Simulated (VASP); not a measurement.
# Ga2O3 (R-3c) in VASP: a series of runs, part 2 of 2

VASP 6.6.1. Earlier steps stand in the parts before.

### Step 3. Single point, r2SCAN

POSCAR

```
Ga2O3
1.0
    2.5003396034      1.4435717431      4.4826774567
   -2.5003396034      1.4435717431      4.4826774567
    0.0000000000     -2.8871434861      4.4826774567
Ga O
4 6
Direct
    0.3556974149      0.3556974149      0.3556974149
    0.1443025851      0.1443025851      0.1443025851
    0.6443025851      0.6443025851      0.6443025851
    0.8556974149      0.8556974149      0.8556974149
    0.5528008085      0.9471991915      0.2500000000
    0.2500000000      0.5528008085      0.9471991915
    0.9471991915      0.2500000000      0.5528008085
    0.4471991915      0.0528008085      0.7500000000
    0.7500000000      0.4471991915      0.0528008085
    0.0528008085      0.7500000000      0.4471991915
```

INCAR.step1

```
PREC = Accurate
ENCUT = 520
ISMEAR = 0
SIGMA = 0.02
LREAL = F
LASPH = T
NELM = 60
NBANDS = 55
GGA = PE
ALGO = Normal
EDIFF = 1E-4
LWAVE = T
LCHARG = F
```

INCAR.step2

```
PREC = Accurate
ENCUT = 520
EDIFF = 1E-7
ISMEAR = 0
SIGMA = 0.02
LREAL = F
LASPH = T
NELM = 60
ALGO = Normal
ISIF = 2
LWAVE = F
LCHARG = T
METAGGA = R2SCAN
LMIXTAU = T
LELF = T
LVHAR = T
NBANDS = 55
ISTART = 1
```

KPOINTS

```
regular mesh
0
Gamma
  6 6 6
```

Potentials or basis: VASP PAW PBE potentials, release 64 (Ga_d, O).

Started as:

```
$ cat potpaw_PBE.64/Ga_d/POTCAR potpaw_PBE.64/O/POTCAR > POTCAR
$ cp INCAR.step1 INCAR
$ mpirun -np 1 vasp_std > vasp.out
$ cp INCAR.step2 INCAR
$ mpirun -np 1 vasp_std > vasp.out
```

OUTCAR:

```text
PREC = Accurate
   ENCUT = 520
   EDIFF = 1E-7
   ISMEAR = 0
   LREAL = F
   LASPH = T
   NELM = 60
   ISIF = 2
   METAGGA = R2SCAN
   ISTART = 1

 ion  position               nearest neighbor table
   1  0.356  0.356  0.356-   8 1.93   9 1.93  10 1.93   6 2.08   7 2.08   5 2.08   2 2.84
   2  0.144  0.144  0.144-   8 1.93  10 1.93   9 1.93   7 2.08   6 2.08   5 2.08   1 2.84
   3  0.644  0.644  0.644-   5 1.93   6 1.93   7 1.93   9 2.08  10 2.08   8 2.08   4 2.84
   4  0.856  0.856  0.856-   5 1.93   7 1.93   6 1.93  10 2.08   9 2.08   8 2.08   3 2.84
   5  0.553  0.947  0.250-   3 1.93   4 1.93   1 2.08   2 2.08
   6  0.250  0.553  0.947-   3 1.93   4 1.93   1 2.08   2 2.08
   7  0.947  0.250  0.553-   4 1.93   3 1.93   2 2.08   1 2.08
   8  0.447  0.053  0.750-   1 1.93   2 1.93   3 2.08   4 2.08
   9  0.750  0.447  0.053-   1 1.93   2 1.93   3 2.08   4 2.08
  10  0.053  0.750  0.447-   2 1.93   1 1.93   4 2.08   3 2.08

  LATTYP: Found a trigonal (rhomboedric) cell.
 ALAT       =     5.3319784968
 COS(alpha) =     0.5602040591

  Lattice vectors:

 A1 = (   2.5003396034,   1.4435717431,   4.4826774567)
 A2 = (  -2.5003396034,   1.4435717431,   4.4826774567)
 A3 = (   0.0000000000,  -2.8871434861,   4.4826774567)

Analysis of symmetry for initial positions (statically):
=====================================================================
 Subroutine PRICEL returns:
 Original cell was already a primitive cell.

 Routine SETGRP: Setting up the symmetry group for a
 trigonal (rhombohedral) supercell.

 Subroutine GETGRP returns: Found 12 space group operations
 (whereof  6 operations were pure point group operations)
 out of a pool of 12 trial point group operations.

The static configuration has the point symmetry S_6 .
 The point group associated with its full space group is D_3d.

Analysis of symmetry for dynamics (positions and initial velocities):
=====================================================================
 Subroutine PRICEL returns:
 Original cell was already a primitive cell.
[... 153 lines left out ...]
   IVDW    =     0    specifies the selected vdW correction
   LEPSILON=     F    determine dielectric tensor
   LRPA    =     F    only Hartree local field effects (RPA)
 non-spin polarized calculation
 Gauss-broadening in eV      SIGMA  =   0.02
  energy-cutoff  :      520.00
  volume of cell :       97.08
 maximum number of plane-waves:      2642
   NGX = 19   NGY = 19   NGZ = 19

 number of electron      87.9999977 magnetization

 Free energy of the ion-electron system (eV)
  ---------------------------------------------------
  ext. energy  EPLUGINS =         0.00000000
  ---------------------------------------------------
  free energy    TOTEN  =      -102.33361334 eV

  energy without entropy =     -102.33361334  energy(sigma->0) =     -102.33361334

 E-fermi :   4.2369     XC(G=0): -13.1173

 val. band max:        4.0574470221   @ k =  -0.1667   0.1667   0.0000
 cond. band min:       7.5171056539   @ k =   0.0000   0.0000   0.0000
 fundamental gap:      3.4596586318
 Fermi energy:         4.2369124268

 k-point     1 :       0.0000    0.0000    0.0000
  band No.  band energies     occupation
      1     -15.8144      2.00000
      2     -13.8521      2.00000
      3     -13.8437      2.00000
      4     -13.8437      2.00000
      5     -13.8230      2.00000
      6     -13.8230      2.00000
[... 1381 lines left out ...]
     54      17.0088      0.00000
     55      17.3542      0.00000

 [... further k-points ...]

------------------------ aborting loop because EDIFF is reached ----------------------------------------

  FORCE on cell =-STRESS in cart. coord.  units (eV):
  Direction    XX          YY          ZZ          XY          YZ          ZX
  --------------------------------------------------------------------------------------
  -------------------------------------------------------------------------------------
  Total        0.0870404      0.0870404      0.1650315      0.0000000      0.0000000      0.0000000
  in kB        1.4364997      1.4364997      2.7236504      0.0000000      0.0000000      0.0000000
  external PRESSURE =       1.8655500 kB  Pullay stress =       0.0000000 kB

 VOLUME and BASIS-vectors are now :
 -----------------------------------------------------------------------------
  energy-cutoff  :      520.00
  volume of cell :       97.08
      direct lattice vectors                 reciprocal lattice vectors
     2.500339603  1.443571743  4.482677457     0.199972835  0.115454370  0.074360321
    -2.500339603  1.443571743  4.482677457    -0.199972835  0.115454370  0.074360321
     0.000000000 -2.887143486  4.482677457     0.000000000 -0.230908741  0.074360321

 POSITION                                       TOTAL-FORCE (eV/Angst)
 -----------------------------------------------------------------------------------
      0.00000      0.00000      4.78343        -0.000000     -0.000000     -0.048340
      0.00000      0.00000      1.94059        -0.000000      0.000000      0.048340
      0.00000      0.00000      8.66460        -0.000000      0.000000      0.048340
      0.00000      0.00000     11.50745        -0.000000     -0.000000     -0.048340
     -0.98613      1.44357      7.84469         0.026730     -0.000000     -0.000000
     -0.75710     -1.57580      7.84469        -0.013365      0.023149     -0.000000
      1.74323      0.13223      7.84469        -0.013365     -0.023149     -0.000000
      0.98613     -1.44357      5.60335        -0.026730     -0.000000     -0.000000
      0.75710      1.57580      5.60335         0.013365     -0.023149     -0.000000
     -1.74323     -0.13223      5.60335         0.013365      0.023149     -0.000000
 -----------------------------------------------------------------------------------
    total drift:                                0.000000     -0.000000     -0.000000

  FREE ENERGIE OF THE ION-ELECTRON SYSTEM (eV)
  ---------------------------------------------------
  free  energy   TOTEN  =      -102.3336133422 eV

  energy  without entropy=     -102.3336133422  energy(sigma->0) =     -102.33361334
```

It took 22 min on 1 thread of Intel Xeon 8259CL, shared host; peak memory 0.33 GiB.

What came out:

```yaml
Free_energy: -102.3336 eV
Pressure: 0.2 GPa
Largest_force: 0.048 eV/Å
Band_gap_on_the_k_mesh: 3.46 eV (least direct gap 3.72 eV)
```

Forces on the atoms (eV/Å):
```
Ga   0.000  0.000 -0.048
Ga   0.000  0.000  0.048
Ga   0.000  0.000  0.048
Ga   0.000  0.000 -0.048
O    0.027  0.000  0.000
O   -0.013  0.023  0.000
O   -0.013 -0.023  0.000
O   -0.027  0.000  0.000
O    0.013 -0.023  0.000
O    0.013  0.023  0.000
```

Stress tensor (GPa, compression positive):
```
0.14 0.00 0.00
0.00 0.14 0.00
0.00 0.00 0.27
```

Caveat: the PAW data sets were made with another functional, which shifts forces and pressure a little.
